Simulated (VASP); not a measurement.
Crystal: Ca3Cl2.

```
Ca Cl
1.0
     6.12919    0.00000    0.00000
     0.00000    4.04662    2.93820
     0.00000   -4.04662    2.93820
Ca Cl
3 2
Direct
  0.00000 0.30184 0.30184
  0.50000 0.72936 0.18807
  0.50000 0.18807 0.72936
  0.00000 0.58267 0.01318
  0.00000 0.01318 0.58267
```

The cell was generated, and may not be a known phase.

| Property | Result |
| --- | --- |
| Program | VASP 6.6.1 |
| Task | relaxation of cell and atoms |
| Functional | PBE |
| Potentials or basis | VASP PAW PBE potentials, release 64 (Ca_sv, Cl) |
| Cutoff | 600 eV |
| k mesh | 4 × 4 × 4 |
| Occupations | gaussian, width 0.1 eV |
| Spin | no spin polarisation |

At the start: pressure 8.3 GPa; volume 29.15 Å³/atom.

How do energy, volume and symmetry change on relaxing?

Over 76 steps the energy falls by 563.6 meV/atom and the volume is 35.48 Å³/atom (+21.7 %); space group Amm2 (No. 38, to 0.1 Å) before and after.

Step by step:
| step | energy change (eV) | largest force (eV/Å) | pressure (GPa) | volume (Å³) |
| --- | --- | --- | --- | --- |
| 1 | 0.0000 | 3.3588 | 8.31 | 145.75 |
| 3 | -1.5256 | 0.2813 | -1.04 | 176.75 |
| 5 | -2.0578 | 0.1772 | 0.63 | 167.07 |
| 7 | -2.1438 | 0.3288 | 0.02 | 174.90 |
| 9 | -2.1666 | 0.2446 | 0.14 | 175.45 |
| 11 | -2.2201 | 0.0879 | 0.01 | 184.03 |
| 13 | -2.2295 | 0.0881 | -0.23 | 187.53 |
| 15 | -2.2458 | 0.0791 | 0.08 | 187.30 |
| 17 | -2.2514 | 0.0858 | -0.05 | 188.50 |
| 19 | -2.2556 | 0.0955 | -0.31 | 190.70 |
| 21 | -2.2726 | 0.1052 | -0.41 | 191.29 |
| 23 | -2.2949 | 0.1136 | -0.43 | 190.39 |
| 25 | -2.3121 | 0.1786 | 0.20 | 184.79 |
| 27 | -2.3287 | 0.0861 | 0.13 | 185.54 |
| 29 | -2.3322 | 0.0521 | 0.07 | 186.15 |
| 31 | -2.3431 | 0.0792 | -0.53 | 188.53 |
| 33 | -2.3571 | 0.1454 | -0.42 | 183.63 |
| 35 | -2.3678 | 0.1672 | 0.11 | 178.40 |
| 37 | -2.3779 | 0.1664 | -0.02 | 175.99 |
| 39 | -2.3949 | 0.1997 | -0.03 | 173.61 |
| 41 | -2.4107 | 0.1724 | 0.65 | 162.85 |
| 43 | -2.4291 | 0.1620 | 0.30 | 165.53 |
| 45 | -2.4354 | 0.1728 | 0.26 | 166.03 |
| 47 | -2.4378 | 0.3501 | 0.83 | 163.00 |
| 49 | -2.4609 | 0.1840 | 0.40 | 165.36 |
| 51 | -2.4927 | 0.2227 | -0.25 | 173.28 |
| 53 | -2.5035 | 0.1911 | -0.11 | 171.78 |
| 55 | -2.5607 | 0.2753 | 0.24 | 172.46 |
| 57 | -2.6043 | 0.5240 | 0.65 | 173.93 |
| 59 | -2.6712 | 0.4787 | -0.05 | 179.89 |
| 61 | -2.7318 | 0.2558 | -1.02 | 188.01 |
| 63 | -2.7822 | 0.1595 | -0.73 | 183.89 |
| 65 | -2.8019 | 0.1316 | 0.09 | 176.83 |
| 67 | -2.8076 | 0.0683 | 0.04 | 177.16 |
| 69 | -2.8085 | 0.0865 | 0.03 | 177.34 |
| 71 | -2.8121 | 0.0480 | -0.11 | 178.52 |
| 73 | -2.8134 | 0.0519 | -0.08 | 178.31 |
| 75 | -2.8156 | 0.0531 | 0.10 | 177.04 |
| 76 | -2.8180 | 0.0299 | 0.06 | 177.39 |

Final structure:
```
CELL_PARAMETERS angstrom
5.69370 0.00000 0.00000
0.00000 3.95149 3.94227
0.00000 -3.95149 3.94227
ATOMIC_POSITIONS crystal
Ca 0.00000 0.16121 0.16121
Ca 0.50000 0.66098 0.16423
Ca 0.50000 0.16423 0.66098
Cl 0.00000 0.66118 0.16753
Cl 0.00000 0.16753 0.66118
```

Caveat: the volume moved by over 15 % at a fixed basis, so the end points are rough.

Timing: the PBE cell relaxation behind this (5 atoms in its input) took 38 min on one MPI rank of Intel Xeon 6975P-C (Granite Rapids). Command: `mpirun -np 1 vasp_std > vasp.out`. The host was shared with other jobs.
